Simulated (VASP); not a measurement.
Runs of VASP 6.6.1 on Cu. The structure is that of space group Fm-3m (No. 225), or close to it. The cells are those of the table. 

```csv
task,cell,cutoff (eV),gap on the mesh (eV),pressure (GPa)
electric field gradients,"a = 2.543, b = 2.543, c = 2.531 Å, angles 60.2, 60.2, 59.7°, 1 atom",520,none,(a)
single point,"a = 2.582, b = 2.582, c = 2.556 Å, angles 60.3, 60.3, 59.3°, 1 atom",600,none,(b)
electric field gradients,"a = 2.569, b = 2.569, c = 2.556 Å, angles 60.2, 60.2, 59.7°, 1 atom",520,none,-7.3
electric field gradients,"a = 2.582, b = 2.582, c = 2.607 Å, angles 59.7, 59.7, 60.7°, 1 atom",520,none,-10.8
single point,"a = 2.531, b = 2.531, c = 2.505 Å, angles 60.3, 60.3, 59.3°, 1 atom",600,none,0.2
```

Alike in all rows: level PBEsol; potentials or basis VASP PAW PBE potentials, release 64 (Cu); no spin polarisation; k mesh 17 × 17 × 17; smearing fermi-dirac 0.03 eV.

Task: Fill in the values left out.

Result: (a) -3.2; (b) -8.5.

Caveats: the PAW data sets were made with another functional, which shifts forces and pressure a little; the cell stands under tension (at least some runs).

A gap of «none» marks levels without a gap at the run's occupations.

Run times: 5 timed runs behind this needed 36 to 63 s of wall time each (median 56 s), on one MPI rank of Intel Xeon (Emerald Rapids) or Intel Xeon 8481C. Launch command: `mpirun -np 1 vasp_std > vasp.out`. The hosts were shared, so the times are rough.
